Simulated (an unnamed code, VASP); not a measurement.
## One calculation of HPbNO4, two programs

```xyz
14
Lattice="0.0078 -4.1310 -0.0014 -6.4741 0.0148 0.0543 3.2527 -0.0095 -7.6830" Properties=species:S:1:pos:R:3 pbc="T T T"
H    -3.4605   -1.6528   -3.7018
H     0.2455   -3.7158   -3.9255
Pb   -2.1863   -3.6779   -5.4003
Pb   -1.0302   -1.6123   -2.2253
N    -4.4940   -0.5499   -1.5422
N     1.2813   -2.6385   -6.0913
O    -2.5737   -1.6727   -4.1359
O    -3.3061   -0.1613   -1.4478
O    -5.3810   -0.1426   -0.7513
O    -4.8274   -1.3773   -2.4689
O    -0.6409   -3.7348   -3.4894
O     0.0962   -2.2435   -6.1894
O     2.1731   -2.2337   -6.8788
O     1.6084   -3.4670   -5.1633
```

Change from the starting cell: cell x1, atoms moved at random (sigma 0.1 Å) and cell strained at random (1.5 %), then relaxed without symmetry.

Alike in both runs: functional PBE; k mesh 4 × 2 × 2; occupations gaussian, width 0.1 eV; no spin polarisation.

The unnamed code relaxed the structure, and its values are those at the end. VASP's run is a single point on that final structure, the one shown.

|  | VASP | unnamed code |
| --- | --- | --- |
| version | VASP 6.6.1 | unnamed code |
| potentials or method | VASP PAW PBE potentials, release 64 (H, Pb_d, N, O) | scalar-relativistic, plane waves, PAW |
| plane-wave cutoff (eV) | 520 | 420 |
| valence electrons in the cell | 88 | 88 |

```csv
,VASP,unnamed code,unnamed code less VASP
gap on the k mesh at the Fermi level (eV),3.29,3.31,+0.026
least direct gap on the mesh (eV),3.38,3.40,+0.028
pressure (GPa),0.5,0.0,-0.58
rms of the force components (eV/Å),0.146,0.009,-0.1376
```

One of these differences is far larger than is usual between the two programs; its cause wasn't traced. The functional is the same, so the differences come from potentials, cutoffs and numerics.

The k mesh is coarse, so the values compare programs but aren't converged. Neither program's run includes spin-orbit coupling. Noted on VASP's run: the standard files for N, O and F lose accuracy on very short bonds.

Time and hardware:

- unnamed code: 156 s of wall time on 3 threads of an Intel Xeon Platinum 8375C (Ice Lake), started by `dft run input.yaml --threads 3 --pin off --max-ram 10752MiB --backend cpu --events-out ev --progress --plain --runs-dir out`.

Each run was timed once on a host shared with other jobs, which can slow it. The unnamed code's time covers its whole relaxation, of 36 steps. The unnamed code was a development build.
